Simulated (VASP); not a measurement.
# CuPd2O4 (I4/mmm) in VASP: single point with r2SCAN

Aim: the single point of CuPd2O4 with r2SCAN.

Program: VASP 6.6.1. These are calculated values, not measurements. Logs are shortened: lines on timing, memory, paths and dates and some standing lists are left out, and cuts for length are marked.

**1. The cell of the first run**

It takes space group I4/mmm (No. 139, tetragonal). Conventional cell: a = 3.513 Å, b = 3.513 Å, c = 10.854 Å, α = 90.00°, β = 90.00°, γ = 90.00°. Within 2.5 Å of O (site symmetry mmm) lie 2 Cu at 1.76 Å and 4 Pd at 2.37 Å and 4 O at 2.48 Å. O (site symmetry -4m2) has 4 Pd at 2.08 Å and 6 O at 2.48 to 2.71 Å within 2.8 Å. Cu (site symmetry 4/mmm) has 4 O at 1.76 Å within 2.3 Å. Pd (site symmetry 4mm) has 8 O at 2.08 to 2.37 Å within 2.8 Å.

**2. Single point, r2SCAN**

The input, POSCAR:

```
CuPd2O4
1.0
    0.0000000000      3.5126740000      0.0000000000
    3.5126740000      0.0000000000      0.0000000000
    1.7563370000      1.7563370000     -5.4272230000
O Cu Pd
4 1 2
Direct
    0.5000000000      0.0000000000      0.0000000000
    0.0000000000      0.5000000000      0.0000000000
    0.7500000000      0.2500000000      0.5000000000
    0.2500000000      0.7500000000      0.5000000000
    0.0000000000      0.0000000000      0.0000000000
    0.3531000000      0.3531000000      0.2938000000
    0.6469000000      0.6469000000      0.7062000000
```

The input, INCAR.step1:

```
PREC = Accurate ; ENCUT = 900
ISMEAR = 0 ; SIGMA = 0.1168
LREAL = F ; LASPH = T
NELM = 120 ; NBANDS = 48
GGA = PE ; ALGO = Normal
EDIFF = 1E-5 ; LWAVE = T
LCHARG = F ; GGA_COMPAT = F
```

The input, INCAR.step2:

```
PREC = Accurate ; ENCUT = 900
EDIFF = 1E-6 ; ISMEAR = 0
SIGMA = 0.1168 ; LREAL = F
LASPH = T ; NELM = 120
ALGO = Normal ; ISIF = 2
LWAVE = F ; LCHARG = F
METAGGA = R2SCAN ; LMIXTAU = T
NBANDS = 48 ; ISTART = 1
GGA_COMPAT = F
```

The input, KPOINTS:

```
Automatic mesh
0
Gamma
  9 9 9
```

Potentials or basis: VASP PAW PBE potentials, release 64 (O, Cu_sv_GW, Pd_sv_GW).

Command:

```console
cat potpaw_PBE.64/O/POTCAR potpaw_PBE.64/Cu_sv_GW/POTCAR potpaw_PBE.64/Pd_sv_GW/POTCAR > POTCAR
cp INCAR.step1 INCAR
mpirun -np 1 vasp_std > vasp.out
cp INCAR.step2 INCAR
mpirun -np 1 vasp_std > vasp.out
```

OUTCAR:

```text
PREC = Accurate
   ENCUT = 900
   EDIFF = 1E-6
   ISMEAR = 0
   LREAL = F
   LASPH = T
   NELM = 120
   ISIF = 2
   METAGGA = R2SCAN
   ISTART = 1

 ion  position               nearest neighbor table
   1  0.500  0.000  0.000-   5 1.76   5 1.76
   2  0.000  0.500  0.000-   5 1.76   5 1.76
   3  0.750  0.250  0.500-   6 2.08   7 2.08   7 2.08   6 2.08
   4  0.250  0.750  0.500-   6 2.08   7 2.08   7 2.08   6 2.08
   5  0.000  0.000  0.000-   1 1.76   2 1.76   2 1.76   1 1.76
   6  0.353  0.353  0.294-   4 2.08   3 2.08   3 2.08   4 2.08
   7  0.647  0.647  0.706-   4 2.08   3 2.08   3 2.08   4 2.08

  LATTYP: Found a body centered tetragonal cell.
 ALAT       =     3.5126740000
 C/A-ratio  =     3.0900806622

  Lattice vectors:

 A1 = (  -1.7563370000,   1.7563370000,   5.4272230000)
 A2 = (   1.7563370000,  -1.7563370000,   5.4272230000)
 A3 = (   1.7563370000,   1.7563370000,  -5.4272230000)

Analysis of symmetry for initial positions (statically):
=====================================================================
 Subroutine PRICEL returns:
 Original cell was already a primitive cell.

 Routine SETGRP: Setting up the symmetry group for a
 body centered tetragonal supercell.

 Subroutine GETGRP returns: Found 16 space group operations
 (whereof 16 operations were pure point group operations)
 out of a pool of 16 trial point group operations.

The static configuration has the point symmetry D_4h.

Analysis of symmetry for dynamics (positions and initial velocities):
=====================================================================
 Subroutine PRICEL returns:
 Original cell was already a primitive cell.

 Routine SETGRP: Setting up the symmetry group for a
 body centered tetragonal supercell.

 Subroutine GETGRP returns: Found 16 space group operations
 (whereof 16 operations were pure point group operations)
 out of a pool of 16 trial point group operations.

The dynamic configuration has the point symmetry D_4h.

 Subroutine INISYM returns: Found 16 space group operations
 (whereof 16 operations are pure point group operations),
 and found     1 'primitive' translations

----------------------------------------------------------------------------------------

                                     Primitive cell

  volume of cell :      66.9658

  direct lattice vectors                    reciprocal lattice vectors
     0.000000000  3.512674000  0.000000000     0.000000000  0.284683406  0.092128147
     3.512674000  0.000000000  0.000000000     0.284683406  0.000000000  0.092128147
     1.756337000  1.756337000 -5.427223000     0.000000000  0.000000000 -0.184256295

  length of vectors
     3.512674000  3.512674000  5.968600238     0.299219380  0.299219380  0.184256295

  position of ions in fractional coordinates (direct lattice)
     0.500000000  0.000000000  0.000000000
     0.000000000  0.500000000  0.000000000
     0.750000000  0.250000000  0.500000000
     0.250000000  0.750000000  0.500000000
     0.000000000  0.000000000  0.000000000
     0.353100000  0.353100000  0.293800000
     0.646900000  0.646900000  0.706200000

  ion indices of the primitive-cell ions
   primitive index   ion index
                 1           1
                 2           2
                 3           3
                 4           4
                 5           5
                 6           6
                 7           7

----------------------------------------------------------------------------------------

 KPOINTS: Automatic mesh

Automatic generation of k-mesh.
 Grid dimensions read from file:
 generate k-points for:    9    9    9

 Generating k-lattice:

  Cartesian coordinates                     Fractional coordinates (reciprocal lattice)
     0.000000000  0.031631490  0.010236461     0.111111111  0.000000000  0.000000000
     0.031631490  0.000000000  0.010236461     0.000000000  0.111111111  0.000000000
     0.000000000  0.000000000 -0.020472922     0.000000000  0.000000000  0.111111111

  Length of vectors
     0.033246598  0.033246598  0.020472922

  Shift w.r.t. Gamma in fractional coordinates (k-lattice)
     0.000000000  0.000000000  0.000000000

 Subroutine IBZKPT returns following result:
 ===========================================

 Found     75 irreducible k-points:

 Following reciprocal coordinates:
            Coordinates               Weight
  0.000000  0.000000  0.000000      1.000000
  0.111111  0.000000  0.000000      8.000000
  0.222222  0.000000  0.000000      8.000000
  0.333333  0.000000  0.000000      8.000000
  0.444444  0.000000  0.000000      8.000000
  0.111111  0.111111  0.000000      8.000000
[... 16 lines left out ...]
 -0.333333  0.333333  0.000000      4.000000
  0.444444  0.444444  0.000000      8.000000
 [... further k-points ...]
   k-points           NKPTS =     75   k-points in BZ     NKDIM =     75   number of bands    NBANDS=     48
   number of dos      NEDOS =    301   number of ions     NIONS =      7
   total plane-waves  NPLWV =  77760
   dimension x,y,z NGX =    36 NGY =   36 NGZ =   60
   dimension x,y,z NGXF=    72 NGYF=   72 NGZF=  120
   ions per type =               4   1   2
   NGX,Y,Z   is equivalent  to a cutoff of  17.04, 17.04, 16.71 a.u.
   NGXF,Y,Z  is equivalent  to a cutoff of  34.08, 34.08, 33.42 a.u.
 SYSTEM =  unknown system
   PREC   = accura    normal or accurate (medium, high low for compatibility)
   ISTART =      1    job   : 0-new  1-cont  2-samecut
   ICHARG =      0    charge: 1-file 2-atom 10-const
   ISPIN  =      1    spin polarized calculation?
   LNONCOLLINEAR =      F non collinear calculations
   LSORBIT =      F    spin-orbit coupling
   LASPH  =      T    aspherical Exc in radial PAW
   ENCUT  =  900.0 eV  66.15 Ry    8.13 a.u.   8.59  8.59 14.60*2*pi/ulx,y,z
   NELM   =    120;   NELMIN=  2; NELMDL=  0     # of ELM steps
   EDIFF  = 0.1E-05   stopping-criterion for ELM
   LREAL  =      F    real-space projection
   EDIFFG = 0.1E-04   stopping-criterion for IOM
   NSW    =      0    number of steps for IOM
   IBRION =     -1    ionic relax: 0-MD 1-quasi-New 2-CG
   NFREE  =      0    steps in history (QN), initial steepest desc. (CG)
   ISIF   =      2    stress and relaxation
   ISYM   =      2    0-nonsym 1-usesym 2-fastsym
   POTIM  = 0.5000    time-step for ionic-motion
   TEBEG  =    0.0;   TEEND  =   0.0 temperature during run
   PSTRESS=    0.0 pullay stress
   NELECT =      79.0000    total number of electrons
   NUPDOWN=      -1.0000    fix difference up-down
   EMIN   =  10.00;   EMAX   =-10.00  energy-range for DOS
   EFERMI =   0.00;   METHOD = LEGACY
   ISMEAR =     0;   SIGMA  =   0.12  broadening in eV -4-tet -1-fermi 0-gaus
   EFERMI_NEDOS =   21; number of points for ismear=-14 and -15
   IALGO  =     38    algorithm
   IMIX   =      4    mixing-type and parameters
     AMIX     =   0.40;   BMIX     =  1.00
     AMIX_MAG =   1.60;   BMIX_MAG =  1.00
  volume/ion in A,a.u.               =       9.57        64.56
  Fermi-wavevector in a.u.,A,eV,Ry     =   1.729814  3.268874 40.712121  2.992256
  Thomas-Fermi vector in A             =   2.804488
   LORBIT       =      0    0 simple, 1 ext, 2 COOP (PROOUT), +10 PAW based schemes
   METAGGA = R2SCAN    functional components
   LHFCALC =     F    Hartree Fock is set to
   AEXX    =    0.0000 exact exchange contribution
   IVDW    =     0    specifies the selected vdW correction
   LEPSILON=     F    determine dielectric tensor
   LRPA    =     F    only Hartree local field effects (RPA)
 non-spin polarized calculation
 Gauss-broadening in eV      SIGMA  =   0.12
  energy-cutoff  :      900.00
  volume of cell :       66.97
 maximum number of plane-waves:      4126
   NGX = 17   NGY = 17   NGZ = 29

 number of electron      78.9999999 magnetization

 Free energy of the ion-electron system (eV)
  ---------------------------------------------------
  ext. energy  EPLUGINS =         0.00000000
  ---------------------------------------------------
  free energy    TOTEN  =       -77.83254382 eV

  energy without entropy =      -77.78878383  energy(sigma->0) =      -77.81066383

 E-fermi :   7.5034     XC(G=0): -13.8605

 val. band max:        7.5021046726   @ k =   0.2222   0.2222   0.1111
 cond. band min:       7.5050866760   @ k =  -0.4444   0.0000   0.1111
 fundamental gap:      0.0029820034
 Fermi energy:         7.5034278810

 k-point     1 :       0.0000    0.0000    0.0000
  band No.  band energies     occupation
      1    -110.0303      2.00000
      2     -80.1524      2.00000
      3     -80.1487      2.00000
      4     -66.0460      2.00000
      5     -66.0460      2.00000
      6     -65.5193      2.00000
[... 40 lines left out ...]
     47      18.5384      0.00000
     48      18.6604      0.00000

 k-point     2 :       0.1111    0.0000    0.0000
  band No.  band energies     occupation
      1    -110.0303      2.00000
      2     -80.1522      2.00000
      3     -80.1487      2.00000
      4     -66.0461      2.00000
      5     -66.0460      2.00000
      6     -65.5193      2.00000
[... 40 lines left out ...]
     47      18.4797      0.00000
     48      19.0253      0.00000

 k-point     3 :       0.2222    0.0000    0.0000
  band No.  band energies     occupation
      1    -110.0303      2.00000
      2     -80.1518      2.00000
      3     -80.1489      2.00000
      4     -66.0465      2.00000
      5     -66.0459      2.00000
      6     -65.5193      2.00000
[... 40 lines left out ...]
     47      18.0200      0.00000
     48      19.8941      0.00000

 k-point     4 :       0.3333    0.0000    0.0000
  band No.  band energies     occupation
      1    -110.0303      2.00000
      2     -80.1512      2.00000
      3     -80.1491      2.00000
      4     -66.0470      2.00000
      5     -66.0459      2.00000
      6     -65.5193      2.00000
[... 958 lines left out ...]
     47      17.0486      0.00000
     48      19.8154      0.00000

 k-point    23 :      -0.3333    0.3333    0.0000
  band No.  band energies     occupation
      1    -110.0303      2.00000
      2     -80.1506      2.00000
      3     -80.1488      2.00000
      4     -66.0469      2.00000
      5     -66.0469      2.00000
      6     -65.5192      2.00000
[... 40 lines left out ...]
     47      17.0882      0.00000
     48      19.8259      0.00000

 k-point    24 :       0.4444    0.4444    0.0000
  band No.  band energies     occupation
      1    -110.0302      2.00000
      2     -80.1500      2.00000
      3     -80.1489      2.00000
      4     -66.0472      2.00000
      5     -66.0472      2.00000
      6     -65.5191      2.00000
[... 40 lines left out ...]
     47      17.4057      0.00000
     48      18.2170      0.00000

 [... further k-points ...]
[... 5 lines left out ...]
  --------------------------------------------------------------------------------------
  -------------------------------------------------------------------------------------
  Total       17.6558265     17.6558265      4.4078234      0.0000000     -0.0000000      0.0000000
  in kB      422.4207820    422.4207820    105.4584558      0.0000000     -0.0000000      0.0000000
  external PRESSURE =     316.7666733 kB  Pullay stress =       0.0000000 kB

 VOLUME and BASIS-vectors are now :
 -----------------------------------------------------------------------------
  energy-cutoff  :      900.00
  volume of cell :       66.97
      direct lattice vectors                 reciprocal lattice vectors
     0.000000000  3.512674000  0.000000000     0.000000000  0.284683406  0.092128147
     3.512674000  0.000000000  0.000000000     0.284683406  0.000000000  0.092128147
     1.756337000  1.756337000 -5.427223000     0.000000000  0.000000000 -0.184256295

 POSITION                                       TOTAL-FORCE (eV/Angst)
 -----------------------------------------------------------------------------------
      0.00000      1.75634      0.00000         0.000000      0.000000      0.000000
      1.75634      0.00000      0.00000         0.000000      0.000000      0.000000
      1.75634      3.51267     -2.71361         0.000000     -0.000000      0.000000
      3.51267      1.75634     -2.71361        -0.000000      0.000000      0.000000
      0.00000      0.00000      0.00000         0.000000      0.000000      0.000000
      1.75634      1.75634     -1.59452         0.000000      0.000000      0.405298
      3.51267      3.51267     -3.83270         0.000000      0.000000     -0.405298
 -----------------------------------------------------------------------------------
    total drift:                                0.000000      0.000000     -0.000000

  FREE ENERGIE OF THE ION-ELECTRON SYSTEM (eV)
  ---------------------------------------------------
  free  energy   TOTEN  =       -77.8325438227 eV

  energy  without entropy=      -77.7887838302  energy(sigma->0) =      -77.81066383
```

Wall time 21 min (1 thread of Intel Xeon 6975P-C (Granite Rapids), shared host); peak memory 0.73 GiB.

Results:

```yaml
Free_energy: -77.8325 eV
Pressure: 31.7 GPa
Largest_force: 0.405 eV/Å
Band_gap_on_the_k_mesh: zero (an odd number of electrons rules out a gap without spin polarisation)
```

Forces on the atoms (eV/Å):
```
O    0.000  0.000  0.000
O    0.000  0.000  0.000
O    0.000  0.000  0.000
O    0.000  0.000  0.000
Cu   0.000  0.000  0.000
Pd   0.000  0.000  0.405
Pd   0.000  0.000 -0.405
```

Levels at points of the mesh, in eV from the Fermi level:
| k point | band 36 | band 37 | band 38 | band 39 | band 40 | band 41 | band 42 | band 43 | band 44 | band 45 |
| --- | --- | --- | --- | --- | --- | --- | --- | --- | --- | --- |
| (0.00, 0.00, 0.00) | -2.31 | -1.19 | -0.48 | -0.22 | -0.22 | 0.69 | 0.69 | 1.21 | 3.58 | 8.36 |

Caveat: the stress differs along the axes, from 11 to 42 GPa; the PAW data sets were made with another functional, which shifts forces and pressure a little; an odd number of electrons without spin polarisation forces a metal; a magnetic or distorted state may lie lower; semilocal functionals often make such compounds metallic where correlation or magnetic order opens a gap, which also shifts bond lengths.
